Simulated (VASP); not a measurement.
A run of VASP 6.6.1 is set up as follows.

Contents of INCAR:

```
  ALGO = Normal
  EDIFF = 1E-7
  ENCUT = 520
  GGA = CA
  ISIF = 2
  ISMEAR = 0
  ISPIN = 2
  LASPH = True
  LCHARG = False
  LORBIT = 11
  LREAL = False
  LWAVE = False
  MAGMOM = 3.18 3.18
  NBANDS = 16
  NELM = 150
  PREC = Accurate
  SIGMA = 0.05
```

KPOINTS

```
k-points
0
Gamma
  12 12 6
```

File POSCAR:

```
N
1.0
    3.6290016496      0.0000000000      0.0000000000
   -1.8145008248      3.1428076190      0.0000000000
    0.0000000000      0.0000000000      6.0667000000
N
2
Direct
    0.3333333333      0.6666666667      0.2500000000
    0.6666666667      0.3333333333      0.7500000000
```

Potentials or basis: VASP PAW LDA potentials, release 64 (N).

Launch:

```sh
$ cat potpaw_LDA.64/N/POTCAR > POTCAR
$ mpirun -np 1 vasp_std > vasp.out
```

Problem. Predict the pressure.

Solution. -0.4 GPa.

Problem. Predict the band gap on the k mesh.

Solution. 2.17 eV.

Problem. Predict the site moments.

Solution. N +1.92 μB.

Caveat: the cell differs from its parent crystal (strain +0.000 along x and y, +0.030 along z); the nearest neighbours stand farther apart than a usual bond. A k mesh can miss the band edges.

Timing: the LDA single point behind this (2 atoms in its input) took 4.4 min on one MPI rank of AMD EPYC 7R43 (Zen 3). The host was shared with other jobs, which can slow a run.
